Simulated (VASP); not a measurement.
Ni: relaxation of cell and atoms with PBE

The system is Ni.

```
CELL_PARAMETERS angstrom
-1.39668 1.39668 1.39668
1.39668 -1.39668 1.39668
1.39668 1.39668 -1.39668
ATOMIC_POSITIONS crystal
Ni 0.00000 0.00000 0.00000
```

```
Program                : VASP 6.6.1
Task                   : relaxation of cell and atoms
Functional             : PBE
Potentials or basis    : VASP PAW PBE potentials, release 64 (Ni)
Cutoff                 : 600 eV
k mesh                 : 21 × 21 × 21
Occupations            : fermi-dirac, width 0.1 eV
Spin                   : no spin polarisation
Dipole correction      : no
Further INCAR settings : ALGO = Normal; EDIFF = 1e-07; IBRION = 2; EDIFFG = -0.005; NSW = 60; ISIF = 3
```

```yaml
Relaxed_volume: 10.91 Å³/atom
Relaxed_cell: a = 2.420 Å, b = 2.420 Å, c = 2.420 Å, α = 109.47°, β = 109.47°, γ = 109.47°
Space_group_after_relaxing_to_0.05_Å: Im-3m (No. 229)
Energy_gained_by_relaxing: 0.0 meV/atom
Ionic_steps: 3
Pressure_after_relaxing: 0.0 GPa
Band_gap_on_the_k_mesh: zero (band 5 reaches 9.50 eV, above the bottom of band 6 at 8.51 eV)
```

Final structure:
```
Ni
1.0
    -1.39740    1.39740    1.39740
     1.39740   -1.39740    1.39740
     1.39740    1.39740   -1.39740
Ni
1
Direct
  0.00000 0.00000 0.00000
```

Levels at points of the mesh, in eV from the Fermi level:
```csv
k point,band 2,band 3,band 4,band 5,band 6,band 7,band 8,band 9
"(0.00, 0.00, 0.00)",-1.89,-1.89,-1.89,-0.57,-0.57,26.43,26.43,26.43
```

It took 31 s on 1 thread of Intel(R) Xeon(R) 6975P-C (Granite Rapids), with other jobs on the host, peak memory 0.15 GiB.

Caveat: the run has no spin polarisation. Spin polarisation is off, so any magnetic state and its effect on volume and gap are missing.
